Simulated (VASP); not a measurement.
# KMgF3 (Pm-3m) in VASP: single point with PBE

Aim: the single point of KMgF3 with PBE.

Everything below comes from runs of VASP 6.6.1. Logs are shortened: lines on timing, memory, paths and dates and some standing lists are left out, and cuts for length are marked.

## (1) The cell of the first run

Symmetry: Pm-3m, No. 221, cubic system. Conventional cell: a = 3.905 Å, b = 3.905 Å, c = 3.905 Å, α = 90.00°, β = 90.00°, γ = 90.00°. K (site symmetry m-3m) has 12 F at 2.76 Å and 8 Mg at 3.38 Å within 3.6 Å. Within 2.6 Å of Mg (site symmetry m-3m) lie 6 F at 1.95 Å. Within 2.6 Å of F (site symmetry 4/mmm) lie 2 Mg at 1.95 Å.

## (2) Single point, PBE

Contents of INCAR:

```
SYSTEM = KMgF3
PREC = Accurate
ENCUT = 600
EDIFF = 1E-6
ISMEAR = 0
SIGMA = 0.01
LREAL = .FALSE.
LASPH = .TRUE.
NELM = 120
ALGO = Normal
ISIF = 2
LWAVE = .FALSE.
LCHARG = .FALSE.
GGA = PE
NBANDS = 24
GGA_COMPAT = .FALSE.
```

Contents of KPOINTS:

```
Automatic mesh
0
G
  6 6 6
  0 0 0
```

Contents of POSCAR:

```
KMgF3
1.0
    3.9045322707      0.0000000000      0.0000000000
    0.0000000000      3.9045322707      0.0000000000
    0.0000000000      0.0000000000      3.9045322707
K Mg F
1 1 3
Direct
    0.5000000000      0.5000000000      0.5000000000
    0.0000000000      0.0000000000      0.0000000000
    0.5000000000      0.0000000000      0.0000000000
    0.0000000000      0.5000000000      0.0000000000
    0.0000000000      0.0000000000      0.5000000000
```

Potentials or basis: VASP PAW PBE potentials, release 64 (K_sv, Mg, F).

Started as:

```sh
$ cat potpaw_PBE.64/K_sv/POTCAR potpaw_PBE.64/Mg/POTCAR potpaw_PBE.64/F/POTCAR > POTCAR
$ mpirun -np 1 vasp_std > vasp.out
```

OUTCAR:

```text
SYSTEM = KMgF3
   PREC = Accurate
   ENCUT = 600
   EDIFF = 1E-6
   ISMEAR = 0
   LREAL = .FALSE.
   LASPH = .TRUE.
   NELM = 120
   ISIF = 2
   GGA = PE

 ion  position               nearest neighbor table
   1  0.500  0.500  0.500-   3 2.76   4 2.76   5 2.76   3 2.76   4 2.76   3 2.76   5 2.76   3 2.76
                             4 2.76   5 2.76   4 2.76   5 2.76   2 3.38   2 3.38   2 3.38   2 3.38
   2  0.000  0.000  0.000-   3 1.95   4 1.95   5 1.95   5 1.95   4 1.95   3 1.95   1 3.38   1 3.38
                             1 3.38   1 3.38   1 3.38   1 3.38   1 3.38   1 3.38
   3  0.500  0.000  0.000-   2 1.95   2 1.95   1 2.76   1 2.76   1 2.76   1 2.76
   4  0.000  0.500  0.000-   2 1.95   2 1.95   1 2.76   1 2.76   1 2.76   1 2.76
   5  0.000  0.000  0.500-   2 1.95   2 1.95   1 2.76   1 2.76   1 2.76   1 2.76

  LATTYP: Found a simple cubic cell.
 ALAT       =     3.9045322707

  Lattice vectors:

 A1 = (   3.9045322707,   0.0000000000,   0.0000000000)
 A2 = (   0.0000000000,   3.9045322707,   0.0000000000)
 A3 = (   0.0000000000,   0.0000000000,   3.9045322707)

Analysis of symmetry for initial positions (statically):
=====================================================================
 Subroutine PRICEL returns:
 Original cell was already a primitive cell.

 Routine SETGRP: Setting up the symmetry group for a
 simple cubic supercell.

 Subroutine GETGRP returns: Found 48 space group operations
 (whereof 48 operations were pure point group operations)
 out of a pool of 48 trial point group operations.

The static configuration has the point symmetry O_h .

Analysis of symmetry for dynamics (positions and initial velocities):
=====================================================================
 Subroutine PRICEL returns:
 Original cell was already a primitive cell.

 Routine SETGRP: Setting up the symmetry group for a
 simple cubic supercell.

 Subroutine GETGRP returns: Found 48 space group operations
 (whereof 48 operations were pure point group operations)
 out of a pool of 48 trial point group operations.

The dynamic configuration has the point symmetry O_h .

 Subroutine INISYM returns: Found 48 space group operations
 (whereof 48 operations are pure point group operations),
 and found     1 'primitive' translations

----------------------------------------------------------------------------------------

                                     Primitive cell
[... 92 lines left out ...]
   EDIFF  = 0.1E-05   stopping-criterion for ELM
   LREAL  =      F    real-space projection
   EDIFFG = 0.1E-04   stopping-criterion for IOM
   NSW    =      0    number of steps for IOM
   IBRION =     -1    ionic relax: 0-MD 1-quasi-New 2-CG
   NFREE  =      0    steps in history (QN), initial steepest desc. (CG)
   ISIF   =      2    stress and relaxation
   ISYM   =      2    0-nonsym 1-usesym 2-fastsym
   POTIM  = 0.5000    time-step for ionic-motion
   TEBEG  =    0.0;   TEEND  =   0.0 temperature during run
   PSTRESS=    0.0 pullay stress
   NELECT =      32.0000    total number of electrons
   NUPDOWN=      -1.0000    fix difference up-down
   EMIN   =  10.00;   EMAX   =-10.00  energy-range for DOS
   EFERMI =   0.00;   METHOD = LEGACY
   ISMEAR =     0;   SIGMA  =   0.01  broadening in eV -4-tet -1-fermi 0-gaus
   EFERMI_NEDOS =   21; number of points for ismear=-14 and -15
   IALGO  =     38    algorithm
   IMIX   =      4    mixing-type and parameters
     AMIX     =   0.40;   BMIX     =  1.00
     AMIX_MAG =   1.60;   BMIX_MAG =  1.00
  volume/ion in A,a.u.               =      11.91        80.34
  Fermi-wavevector in a.u.,A,eV,Ry     =   1.331136  2.515483 24.108482  1.771923
  Thomas-Fermi vector in A             =   2.460170
   LORBIT       =      0    0 simple, 1 ext, 2 COOP (PROOUT), +10 PAW based schemes
   GGA     = PE    functional components
   LHFCALC =     F    Hartree Fock is set to
   AEXX    =    0.0000 exact exchange contribution
   IVDW    =     0    specifies the selected vdW correction
   LEPSILON=     F    determine dielectric tensor
   LRPA    =     F    only Hartree local field effects (RPA)
 non-spin polarized calculation
 Gauss-broadening in eV      SIGMA  =   0.01
  energy-cutoff  :      600.00
  volume of cell :       59.53
 maximum number of plane-waves:      2008
 NGX is ok and might be reduce to    32

 number of electron      31.9999955 magnetization

 Free energy of the ion-electron system (eV)
  ---------------------------------------------------
  ext. energy  EPLUGINS =         0.00000000
  ---------------------------------------------------
  free energy    TOTEN  =       -24.26919903 eV

  energy without entropy =      -24.26919903  energy(sigma->0) =      -24.26919903

 E-fermi :  -1.1941     XC(G=0):  -9.9956

 val. band max:       -1.2775511716   @ k =   0.5000   0.5000   0.5000
 cond. band min:       6.5159808294   @ k =   0.0000   0.0000   0.0000
 fundamental gap:      7.7935320010
 Fermi energy:        -1.1941024463

 k-point     1 :       0.0000    0.0000    0.0000
  band No.  band energies     occupation
      1     -26.8126      2.00000
      2     -21.5654      2.00000
      3     -20.8274      2.00000
      4     -20.8274      2.00000
      5     -10.3140      2.00000
      6     -10.3140      2.00000
[... 529 lines left out ...]
     23      14.5241      0.00000
     24      14.5241      0.00000

------------------------ aborting loop because EDIFF is reached ----------------------------------------

  FORCE on cell =-STRESS in cart. coord.  units (eV):
  Direction    XX          YY          ZZ          XY          YZ          ZX
  --------------------------------------------------------------------------------------
  -------------------------------------------------------------------------------------
  Total        3.3657633      3.3657633      3.3657633     -0.0000000     -0.0000000      0.0000000
  in kB       90.5914288     90.5914288     90.5914288     -0.0000000     -0.0000000      0.0000000
  external PRESSURE =      90.5914288 kB  Pullay stress =       0.0000000 kB

 VOLUME and BASIS-vectors are now :
 -----------------------------------------------------------------------------
  energy-cutoff  :      600.00
  volume of cell :       59.53
      direct lattice vectors                 reciprocal lattice vectors
     3.904532271  0.000000000  0.000000000     0.256112623  0.000000000  0.000000000
     0.000000000  3.904532271  0.000000000     0.000000000  0.256112623  0.000000000
     0.000000000  0.000000000  3.904532271     0.000000000  0.000000000  0.256112623

 POSITION                                       TOTAL-FORCE (eV/Angst)
 -----------------------------------------------------------------------------------
      1.95227      1.95227      1.95227         0.000000      0.000000      0.000000
      0.00000      0.00000      0.00000         0.000000      0.000000      0.000000
      1.95227      0.00000      0.00000         0.000000      0.000000      0.000000
      0.00000      1.95227      0.00000         0.000000      0.000000      0.000000
      0.00000      0.00000      1.95227         0.000000      0.000000      0.000000
 -----------------------------------------------------------------------------------
    total drift:                                0.000000      0.000000     -0.000000

  FREE ENERGIE OF THE ION-ELECTRON SYSTEM (eV)
  ---------------------------------------------------
  free  energy   TOTEN  =       -24.2691990278 eV

  energy  without entropy=      -24.2691990278  energy(sigma->0) =      -24.26919903
```

OSZICAR:

```text
N       E                     dE             d eps       ncg     rms          rms(c)
DAV:   1     0.254989541218E+03    0.25499E+03   -0.18912E+04   976   0.145E+03
DAV:   2    -0.127009387493E+02   -0.26769E+03   -0.25741E+03  1168   0.372E+02
DAV:   3    -0.259327811504E+02   -0.13232E+02   -0.13154E+02  1352   0.780E+01
DAV:   4    -0.264764916117E+02   -0.54371E+00   -0.54361E+00  1304   0.975E+00
DAV:   5    -0.264793470434E+02   -0.28554E-02   -0.28554E-02  1304   0.767E-01    0.913E+00
DAV:   6    -0.242740173493E+02    0.22053E+01   -0.69534E+00  1096   0.198E+01    0.436E+00
DAV:   7    -0.242689157558E+02    0.51016E-02   -0.24456E-01  1160   0.312E+00    0.255E+00
DAV:   8    -0.242690285763E+02   -0.11282E-03   -0.67176E-02  1216   0.237E+00    0.288E-01
DAV:   9    -0.242689404255E+02    0.88151E-04   -0.13117E-02  1232   0.819E-01    0.148E-01
DAV:  10    -0.242692006260E+02   -0.26020E-03   -0.85357E-04  1080   0.220E-01    0.795E-02
DAV:  11    -0.242692058675E+02   -0.52416E-05   -0.15824E-05  1224   0.364E-02    0.505E-02
DAV:  12    -0.242691987836E+02    0.70840E-05   -0.49511E-05  1024   0.514E-02    0.296E-03
DAV:  13    -0.242691990278E+02   -0.24427E-06   -0.11682E-06  1040   0.801E-03
   1 F= -.24269199E+02 E0= -.24269199E+02  d E =-.447924E-34
```

stdout:

```text
POSCAR found type information on POSCAR K MgF
 POSCAR found :  3 types and       5 ions
 scaLAPACK will be used
 LDA part: xc-table for (Slater+PW92), standard interpolation
 POSCAR, INCAR and KPOINTS ok, starting setup
 FFT: planning ... GRIDC
 FFT: planning ... GRID_SOFT
 FFT: planning ... GRID
 WAVECAR not read
 entering main loop
```

Run time: 43 s. Hardware: 1 thread of Intel Xeon 8481C, shared host; peak memory 0.19 GiB.

What came out:

```
Free energy            : -24.2692 eV
Pressure               : 9.1 GPa
Band gap on the k mesh : 7.79 eV (least direct gap 8.11 eV)
```

Caveat: the cell stands under pressure.
